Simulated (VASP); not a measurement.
Wanted: the native input for a VASP 6.6.1 run.

```
Task                   : single point
Functional             : PBE
Potentials or basis    : VASP PAW PBE potentials, release 64 (Ca_sv, F, W_sv)
Cutoff                 : 520 eV
k mesh                 : 2 × 2 × 1
Occupations            : gaussian, width 0.02 eV
Spin                   : no spin polarisation
Dipole correction      : no
Further INCAR settings : ALGO = Normal; EDIFF = 1e-06; NBANDS = 67; NELMDL = -8
```

The structure of Ca4WF8 lies in POSCAR:

```
Ca4WF8
1.0
    5.4066000000      0.0000000000      0.0000000000
    0.0000000000      5.4066000000      0.0000000000
    0.0000000000      0.0000000000     16.0549500000
Ca F W
4 8 1
Direct
    0.0000000000      0.0000000000      0.0622860900
    0.0028752774      0.5028752774      0.2107751212
    0.5118685589      0.0118685589      0.3584113137
    0.5000000000      0.5000000000      0.0622860900
    0.3253473242      0.8253473242      0.4625415101
    0.3356284372      0.3408901842      0.4124583912
    0.2474807432      0.2514340555      0.1314479454
    0.2391313911      0.7391313911      0.1209825572
    0.7514340555      0.7474807432      0.1314479454
    0.7547058274      0.2547058274      0.1308546979
    0.8501286923      0.3501286923      0.3353631062
    0.8408901842      0.8356284372      0.4124583912
    0.1063844543      0.6063844543      0.3936279877
```

One way to write it, as run:

INCAR

```
SYSTEM = Ca4WF8
PREC = Accurate
ENCUT = 520
EDIFF = 1E-6
ISMEAR = 0
SIGMA = 0.02
LREAL = .False.
LASPH = .True.
NELM = 120
ALGO = Normal
ISIF = 2
LWAVE = .False.
LCHARG = .False.
GGA = PE
NBANDS = 67
GGA_COMPAT = .False.
NELMDL = -8
```

KPOINTS

```
Automatic mesh
0
Gamma
  2 2 1
  0 0 0
```

Potentials or basis: VASP PAW PBE potentials, release 64 (Ca_sv, F, W_sv).

The run is started by

```bash
$ cat potpaw_PBE.64/Ca_sv/POTCAR potpaw_PBE.64/F/POTCAR potpaw_PBE.64/W_sv/POTCAR > POTCAR
$ mpirun -np 1 vasp_std > vasp.out
```

Results of the run:

| Quantity | Value |
| --- | --- |
| Largest force | 0.643 eV/Å |
| Band gap on the k mesh | 0.07 eV |

Caveat: the k points lie up to 0.58 Å⁻¹ apart; there is no dipole correction, which matters where the two faces differ; spin-orbit coupling is left out, which moves the levels of the heavy elements.

It took 9.2 min on 1 thread of AMD EPYC 7R13, on a shared host, peak memory 0.46 GiB.
